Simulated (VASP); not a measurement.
# Hf2C (Fm-3m) in VASP: single point with PBE

Aim: the single point of Hf2C with PBE.

Everything below comes from runs of VASP 6.6.1. Logs are shortened: lines on timing, memory, paths and dates and some standing lists are left out, and cuts for length are marked.

## Step 1: The cell of the first run

Symmetry: Fm-3m, No. 225, cubic system. The conventional cell has a = 5.709 Å, b = 5.709 Å, c = 5.709 Å, α = 90.00°, β = 90.00°, γ = 90.00°. Hf (site symmetry -43m) has 4 C at 2.47 Å and 6 Hf at 2.85 Å within 3.3 Å. Within 3.3 Å of C (site symmetry m-3m) lie 8 Hf at 2.47 Å.

## Step 2: Single point, PBE

Input file INCAR:

```
SYSTEM = Hf2C
PREC = Accurate
ENCUT = 600
EDIFF = 1E-6
ISMEAR = 0
SIGMA = 0.2
LREAL = .FALSE.
LASPH = .TRUE.
NELM = 120
ALGO = Normal
ISIF = 2
LWAVE = .FALSE.
LCHARG = .FALSE.
GGA = PE
NBANDS = 33
GGA_COMPAT = .FALSE.
```

Input file KPOINTS:

```
regular mesh
0
G
  6 6 6
  0 0 0
```

Input file POSCAR:

```
Hf2C
1.0
    0.0000000000     -2.8543014436     -2.8543014436
   -2.8543014436      0.0000000000     -2.8543014436
    2.8543014436      2.8543014436     -5.7086028871
Hf C
4 2
Direct
    0.6250000000      0.6250000000      0.1250000000
    0.1250000000      0.1250000000      0.6250000000
    0.8750000000      0.8750000000      0.3750000000
    0.3750000000      0.3750000000      0.8750000000
    0.5000000000      0.5000000000      0.5000000000
    0.0000000000      1.0000000000      0.0000000000
```

Potentials or basis: VASP PAW PBE potentials, release 64 (Hf_pv, C).

Started as:

```console
$ cat potpaw_PBE.64/Hf_pv/POTCAR potpaw_PBE.64/C/POTCAR > POTCAR
$ mpirun -np 1 vasp_std > vasp.out
```

OUTCAR:

```text
SYSTEM = Hf2C
   PREC = Accurate
   ENCUT = 600
   EDIFF = 1E-6
   ISMEAR = 0
   LREAL = .FALSE.
   LASPH = .TRUE.
   NELM = 120
   ISIF = 2
   GGA = PE

 ion  position               nearest neighbor table
   1  0.625  0.625  0.125-   5 2.47   6 2.47   6 2.47   6 2.47   3 2.85   4 2.85   3 2.85   4 2.85
                             3 2.85   4 2.85
   2  0.125  0.125  0.625-   6 2.47   5 2.47   5 2.47   5 2.47   3 2.85   4 2.85   4 2.85   3 2.85
                             4 2.85   3 2.85
   3  0.875  0.875  0.375-   6 2.47   5 2.47   5 2.47   5 2.47   1 2.85   2 2.85   1 2.85   1 2.85
                             2 2.85   2 2.85
   4  0.375  0.375  0.875-   5 2.47   6 2.47   6 2.47   6 2.47   1 2.85   2 2.85   2 2.85   2 2.85
                             1 2.85   1 2.85
   5  0.500  0.500  0.500-   1 2.47   4 2.47   2 2.47   2 2.47   3 2.47   3 2.47   3 2.47   2 2.47

   6  0.000  0.000  0.000-   2 2.47   3 2.47   1 2.47   1 2.47   4 2.47   4 2.47   1 2.47   4 2.47

  LATTYP: Found a trigonal (rhomboedric) cell.
 ALAT       =     6.9915821089
 COS(alpha) =     0.8333333333

  Lattice vectors:

 A1 = (   2.8543014436,   5.7086028872,  -2.8543014435)
 A2 = (   5.7086028872,   2.8543014436,  -2.8543014435)
 A3 = (   2.8543014436,   2.8543014436,  -5.7086028871)

Analysis of symmetry for initial positions (statically):
=====================================================================
 Subroutine PRICEL returns following result:

  LATTYP: Found a face centered cubic cell.
 ALAT       =     5.7086028871

  Lattice vectors:

 A1 = (   0.0000000000,  -2.8543014436,   2.8543014435)
 A2 = (   2.8543014436,  -2.8543014436,  -0.0000000000)
 A3 = (   2.8543014436,   0.0000000000,   2.8543014436)

   2 primitive cells build up your supercell.

 Routine SETGRP: Setting up the symmetry group for a
 trigonal (rhombohedral) supercell.

 Subroutine GETGRP returns: Found 12 space group operations
 (whereof 12 operations were pure point group operations)
 out of a pool of 12 trial point group operations.

The static configuration has the point symmetry D_3d.

Analysis of symmetry for dynamics (positions and initial velocities):
=====================================================================
 Subroutine PRICEL returns following result:

  LATTYP: Found a face centered cubic cell.
 ALAT       =     5.7086028871

  Lattice vectors:

 A1 = (   0.0000000000,  -2.8543014436,   2.8543014435)
 A2 = (   2.8543014436,  -2.8543014436,  -0.0000000000)
 A3 = (   2.8543014436,   0.0000000000,   2.8543014436)

   2 primitive cells build up your supercell.

 Routine SETGRP: Setting up the symmetry group for a
 trigonal (rhombohedral) supercell.

 Subroutine GETGRP returns: Found 12 space group operations
 (whereof 12 operations were pure point group operations)
 out of a pool of 12 trial point group operations.

The dynamic configuration has the point symmetry D_3d.

 Subroutine INISYM returns: Found 12 space group operations
 (whereof 12 operations are pure point group operations),
 and found     2 'primitive' translations

----------------------------------------------------------------------------------------

                                     Primitive cell

  volume of cell :      46.5082

  direct lattice vectors                    reciprocal lattice vectors
     0.000000000 -2.854301444  2.854301444    -0.175174210 -0.175174210  0.175174210
     2.854301444 -2.854301444 -0.000000000     0.175174210 -0.175174210 -0.175174210
     2.854301444  0.000000000  2.854301444     0.175174210  0.175174210  0.175174210

  length of vectors
     4.036591813  4.036591813  4.036591813     0.303410632  0.303410632  0.303410632

  position of ions in fractional coordinates (direct lattice)
     0.750000000  0.750000000  0.750000000
     0.250000000  0.250000000  0.250000000
     0.000000000  0.000000000  0.000000000

  ion indices of the primitive-cell ions
   primitive index   ion index
                 1           1
                 2           3
                 3           5

----------------------------------------------------------------------------------------

 KPOINTS: regular mesh

Automatic generation of k-mesh.
 Grid dimensions read from file:
 generate k-points for:    6    6    6

 Generating k-lattice:

  Cartesian coordinates                     Fractional coordinates (reciprocal lattice)
     0.014597851 -0.043793552 -0.014597851     0.166666667  0.000000000  0.000000000
    -0.043793552  0.014597851 -0.014597851     0.000000000  0.166666667  0.000000000
     0.014597851  0.014597851 -0.014597851     0.000000000  0.000000000  0.166666667

  Length of vectors
     0.048415594  0.048415594  0.025284219

  Shift w.r.t. Gamma in fractional coordinates (k-lattice)
     0.000000000  0.000000000  0.000000000

 Subroutine IBZKPT returns following result:
 ===========================================

 Found     32 irreducible k-points:

 Following reciprocal coordinates:
            Coordinates               Weight
  0.000000  0.000000  0.000000      1.000000
  0.166667  0.000000  0.000000      6.000000
  0.333333  0.000000  0.000000      6.000000
  0.500000  0.000000  0.000000      3.000000
  0.166667  0.166667 -0.000000      6.000000
  0.333333  0.166667  0.000000     12.000000
[... 16 lines left out ...]
 -0.166667  0.500000  0.166667     12.000000
 -0.333333 -0.333333  0.166667      6.000000
 [... further k-points ...]
   k-points           NKPTS =     32   k-points in BZ     NKDIM =     32   number of bands    NBANDS=     33
   number of dos      NEDOS =    301   number of ions     NIONS =      6
   total plane-waves  NPLWV =  57344
   dimension x,y,z NGX =    32 NGY =   32 NGZ =   56
   dimension x,y,z NGXF=    64 NGYF=   64 NGZF=  112
   ions per type =               4   2
   NGX,Y,Z   is equivalent  to a cutoff of  13.18, 13.18, 13.32 a.u.
   NGXF,Y,Z  is equivalent  to a cutoff of  26.36, 26.36, 26.63 a.u.
 SYSTEM =  Hf2C
   PREC   = accura    normal or accurate (medium, high low for compatibility)
   ISTART =      0    job   : 0-new  1-cont  2-samecut
   ICHARG =      2    charge: 1-file 2-atom 10-const
   ISPIN  =      1    spin polarized calculation?
   LNONCOLLINEAR =      F non collinear calculations
   LSORBIT =      F    spin-orbit coupling
   LASPH  =      T    aspherical Exc in radial PAW
   ENCUT  =  600.0 eV  44.10 Ry    6.64 a.u.   8.06  8.06 13.96*2*pi/ulx,y,z
   NELM   =    120;   NELMIN=  2; NELMDL= -5     # of ELM steps
   EDIFF  = 0.1E-05   stopping-criterion for ELM
   LREAL  =      F    real-space projection
   EDIFFG = 0.1E-04   stopping-criterion for IOM
   NSW    =      0    number of steps for IOM
   IBRION =     -1    ionic relax: 0-MD 1-quasi-New 2-CG
   NFREE  =      0    steps in history (QN), initial steepest desc. (CG)
   ISIF   =      2    stress and relaxation
   ISYM   =      2    0-nonsym 1-usesym 2-fastsym
   POTIM  = 0.5000    time-step for ionic-motion
   TEBEG  =    0.0;   TEEND  =   0.0 temperature during run
   PSTRESS=    0.0 pullay stress
   NELECT =      48.0000    total number of electrons
   NUPDOWN=      -1.0000    fix difference up-down
   EMIN   =  10.00;   EMAX   =-10.00  energy-range for DOS
   EFERMI =   0.00;   METHOD = LEGACY
   ISMEAR =     0;   SIGMA  =   0.20  broadening in eV -4-tet -1-fermi 0-gaus
   EFERMI_NEDOS =   21; number of points for ismear=-14 and -15
   IALGO  =     38    algorithm
   IMIX   =      4    mixing-type and parameters
     AMIX     =   0.40;   BMIX     =  1.00
     AMIX_MAG =   1.60;   BMIX_MAG =  1.00
  volume/ion in A,a.u.               =      15.50       104.62
  Fermi-wavevector in a.u.,A,eV,Ry     =   1.313113  2.481424 23.460057  1.724266
  Thomas-Fermi vector in A             =   2.443458
   LORBIT       =      0    0 simple, 1 ext, 2 COOP (PROOUT), +10 PAW based schemes
   GGA     = PE    functional components
   LHFCALC =     F    Hartree Fock is set to
   AEXX    =    0.0000 exact exchange contribution
   IVDW    =     0    specifies the selected vdW correction
   LEPSILON=     F    determine dielectric tensor
   LRPA    =     F    only Hartree local field effects (RPA)
 non-spin polarized calculation
 Gauss-broadening in eV      SIGMA  =   0.20
  energy-cutoff  :      600.00
  volume of cell :       93.02
 maximum number of plane-waves:      3120
   NGX = 17   NGY = 17   NGZ = 27

 number of electron      47.9999990 magnetization

 Free energy of the ion-electron system (eV)
  ---------------------------------------------------
  ext. energy  EPLUGINS =         0.00000000
  ---------------------------------------------------
  free energy    TOTEN  =       -57.49122489 eV

  energy without entropy =      -57.39777664  energy(sigma->0) =      -57.44450077

 E-fermi :   6.1227     XC(G=0): -11.8784

 val. band max:        6.1055400977   @ k =   0.1667   0.0000   0.0000
 cond. band min:       6.1443074479   @ k =   0.5000   0.1667  -0.0000
 fundamental gap:      0.0387673502
 Fermi energy:         6.1227020547

 k-point     1 :       0.0000    0.0000    0.0000
  band No.  band energies     occupation
      1     -24.7652      2.00000
      2     -24.7636      2.00000
      3     -24.7636      2.00000
      4     -24.4704      2.00000
      5     -24.4376      2.00000
      6     -24.3907      2.00000
[... 25 lines left out ...]
     32      11.0067      0.00000
     33      11.0071      0.00000

 k-point     2 :       0.1667    0.0000    0.0000
  band No.  band energies     occupation
      1     -24.8315      2.00000
      2     -24.7771      2.00000
      3     -24.7732      2.00000
      4     -24.6269      2.00000
      5     -24.6045      2.00000
      6     -24.5584      2.00000
[... 25 lines left out ...]
     32       9.9454      0.00000
     33       9.9506      0.00000
[... 754 lines left out ...]
     32       9.9778      0.00000
     33      10.1364      0.00000

 k-point    24 :      -0.3333   -0.3333    0.1667
  band No.  band energies     occupation
      1     -24.9524      2.00000
      2     -24.8930      2.00000
      3     -24.8892      2.00000
      4     -24.7445      2.00000
      5     -24.4926      2.00000
      6     -24.4546      2.00000
[... 25 lines left out ...]
     32       9.4536      0.00000
     33      10.0644      0.00000

 [... further k-points ...]

------------------------ aborting loop because EDIFF is reached ----------------------------------------

  FORCE on cell =-STRESS in cart. coord.  units (eV):
  Direction    XX          YY          ZZ          XY          YZ          ZX
  --------------------------------------------------------------------------------------
  -------------------------------------------------------------------------------------
  Total       -0.3359211     -0.3359211     -0.3359211      0.0093811     -0.0093811     -0.0093811
  in kB       -5.7861328     -5.7861328     -5.7861328      0.1615862     -0.1615862     -0.1615862
  external PRESSURE =      -5.7861328 kB  Pullay stress =       0.0000000 kB

 VOLUME and BASIS-vectors are now :
 -----------------------------------------------------------------------------
  energy-cutoff  :      600.00
  volume of cell :       93.02
      direct lattice vectors                 reciprocal lattice vectors
     0.000000000 -2.854301444 -2.854301444     0.087587105 -0.262761315 -0.087587105
    -2.854301444  0.000000000 -2.854301444    -0.262761315  0.087587105 -0.087587105
     2.854301444  2.854301444 -5.708602887     0.087587105  0.087587105 -0.087587105

 POSITION                                       TOTAL-FORCE (eV/Angst)
 -----------------------------------------------------------------------------------
     -1.42715     -1.42715     -4.28145         0.002537      0.002537     -0.002537
      1.42715      1.42715     -4.28145         0.002537      0.002537     -0.002537
     -1.42715     -1.42715     -7.13575        -0.002537     -0.002537      0.002537
      1.42715      1.42715     -7.13575        -0.002537     -0.002537      0.002537
      0.00000      0.00000     -5.70860         0.000000     -0.000000      0.000000
      0.00000      0.00000      0.00000         0.000000     -0.000000      0.000000
 -----------------------------------------------------------------------------------
    total drift:                                0.000000      0.000000     -0.000000

  FREE ENERGIE OF THE ION-ELECTRON SYSTEM (eV)
  ---------------------------------------------------
  free  energy   TOTEN  =       -57.4912248900 eV

  energy  without entropy=      -57.3977766447  energy(sigma->0) =      -57.44450077
```

It took 1.8 min on 1 thread of Intel Xeon (Emerald Rapids), shared host; peak memory 0.28 GiB.

What came out:

```yaml
Free_energy: -57.4912 eV
Pressure: -0.6 GPa
Band_gap_on_the_k_mesh: zero (bands 24 and 25 overlap by 0.61 eV)
```

Caveat: spin-orbit coupling is left out, which moves the levels of the heavy elements.

The gap in the log of VASP goes by the Fermi energy; the results here count the filled bands.